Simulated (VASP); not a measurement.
Write the native input for VASP 6.6.1 that does the following.

```
Task                   : single point
Functional             : LDA
Potentials or basis    : VASP PAW LDA potentials, release 64 (Na_pv, Ga_d)
Cutoff                 : 500 eV
k mesh                 : 5 × 5 × 5
Occupations            : fermi-dirac, width 0.1 eV
Spin                   : no spin polarisation
Dipole correction      : no
Further INCAR settings : ALGO = Normal; EDIFF = 1e-06; NBANDS = 25
```

The structure of Na3Ga lies in POSCAR:

```
Na3Ga
1.0
    0.0000000000      3.5570273675      3.5570273675
    3.5570273675      0.0000000000      3.5570273675
    3.5570273675      3.5570273675      0.0000000000
Na Ga
3 1
Direct
    0.2500000000      0.2500000000      0.2500000000
    0.7500000000      0.7500000000      0.7500000000
    0.5000000000      0.5000000000      0.5000000000
    0.0000000000      0.0000000000      0.0000000000
```

One way to write it, as run:

INCAR

```
SYSTEM = Na3Ga
PREC     = Accurate       ! precision mode
ENCUT    = 500            ! plane-wave cutoff, eV
EDIFF    = 1E-6           ! SCF threshold, eV
ISMEAR   = -1             ! smearing method
SIGMA    = 0.1            ! smearing width, eV
LREAL    = .FALSE.        ! projectors in reciprocal space
LASPH    = .TRUE.         ! aspherical terms in the spheres
NELM     = 120            ! most SCF steps
ALGO     = Normal         ! electronic algorithm
ISIF     = 2              ! what is computed and relaxed
LWAVE    = .FALSE.        ! write WAVECAR
LCHARG   = .FALSE.        ! write CHGCAR
GGA      = CA             ! functional
NBANDS   = 25             ! bands
GGA_COMPAT= .FALSE.
```

KPOINTS

```
Automatic mesh
0
G
  5 5 5
  0 0 0
```

Potentials or basis: VASP PAW LDA potentials, release 64 (Na_pv, Ga_d).

Launch:

```bash
$ cat potpaw_LDA.64/Na_pv/POTCAR potpaw_LDA.64/Ga_d/POTCAR > POTCAR
$ mpirun -np 1 vasp_std > vasp.out
```

Results of the run:

```yaml
Pressure: 2.0 GPa
Band_gap_on_the_k_mesh: zero (bands 17 and 18 overlap by 1.69 eV)
```

Run time: 37 s on 1 thread of Intel(R) Xeon(R) Processor (Emerald Rapids), with other jobs on the host, peak memory 0.19 GiB.
